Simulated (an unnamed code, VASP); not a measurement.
HfB2W3: VASP beside the unnamed code

INCAR

```
ALGO = Fast
EDIFF = 1E-7
EDIFFG = -0.04
ENCUT = 600
GGA = PE
IBRION = 2
ISIF = 3
ISMEAR = 0
LASPH = T
LCHARG = F
LREAL = F
LWAVE = F
NELM = 100
NSW = 90
PREC = Accurate
SIGMA = 0.1
```

File KPOINTS:

```
k-points
0
Gamma
  6 6 6
```

Contents of POSCAR:

```
HfB2W3
1.0
    5.4960105800      0.0000000000      0.0000000000
   -2.7480052900      4.7596847900      0.0000000000
    0.0000000000      0.0000000000      3.1483659800
Hf B W
1 2 3
Direct
    0.0000000000      0.0000000000      0.0000000000
    0.3333333300      0.6666666700      0.0000000000
    0.6666666700      0.3333333300      0.0000000000
    0.5000000000      0.0000000000      0.5000000000
    0.5000000000      0.5000000000      0.5000000000
    0.0000000000      0.5000000000      0.5000000000
```

Input for the unnamed code:

```yaml
crystal:
  lattice:
    - [5.49601058, 0.0, 0.0]
    - [-2.74800529, 4.75968479, 0.0]
    - [0.0, 0.0, 3.14836598]
  atoms:
    - { symbol: Hf, position: [0.0, 0.0, 0.0] }
    - { symbol: B, position: [0.33333333, 0.66666667, 0.0] }
    - { symbol: B, position: [0.66666667, 0.33333333, 0.0] }
    - { symbol: W, position: [0.5, 0.0, 0.5] }
    - { symbol: W, position: [0.5, 0.5, 0.5] }
    - { symbol: W, position: [0.0, 0.5, 0.5] }
basis:
  ecutwfc: 420
kpoints:
  mp_grid: { grid: [6, 6, 6] }
hamiltonian:
  xc: pbe
scf:
  occupations: { method: gaussian, width: 0.1 }
  lower_state_search: "off"
output:
  forces: true
  stress: true
  eigenvalues: true
relax:
  adjacent_minimum: "off"
  f_tol: 0.04
  max_steps: 70
  cell: { stress_tol: 0.4 }
```

Change from the starting cell: species swapped into the NdB2Rh3 type (P6/mmm, No. 191).

Alike in both runs: task relaxation of cell and atoms; functional PBE; k mesh 6 × 6 × 6; occupations gaussian, width 0.1 eV; no spin polarisation.

|  | VASP | unnamed code |
| --- | --- | --- |
| version | VASP 6.6.1 | unnamed code |
| potentials or method | VASP PAW PBE potentials, release 64 (Hf_pv, B, W_sv) | scalar-relativistic, plane waves, PAW |
| plane-wave cutoff (eV) | 600 | 420 |
| valence electrons in the cell | 58 | 74 |

VASP gave:

| Quantity | Value |
| --- | --- |
| gap on the k mesh at the Fermi level, each at its own relaxed structure (eV) | none |
| relaxed volume (Å³/atom) | 14.19 |
| relaxed length of the cell vector where the two differ most in proportion (Å) | 3.378 |

Task: Estimate the unnamed code's values.

Result: gap on the k mesh at the Fermi level, each at its own relaxed structure (eV): none; relaxed volume (Å³/atom): 14.18; relaxed length of the cell vector where the two differ most in proportion (Å): 3.385.

A gap of «none» marks a metal or a gap that the smearing closes. VASP's potentials hold 58 valence electrons a cell and the unnamed code's 74, so a difference there can come from the potentials and not from the codes.

Neither program's run includes spin-orbit coupling.

Run times:

- unnamed code: 47 s of wall time on 1 thread of an Intel Xeon at 2.7 GHz, started by `dft run input.yaml --threads 1 --pin off --max-ram 2560MiB --backend cpu --events-out ev --progress --plain --runs-dir out`.

Each run was timed once on a host shared with other jobs, which can slow it. The unnamed code's time covers its whole relaxation, of 6 steps. The unnamed code was a development build.
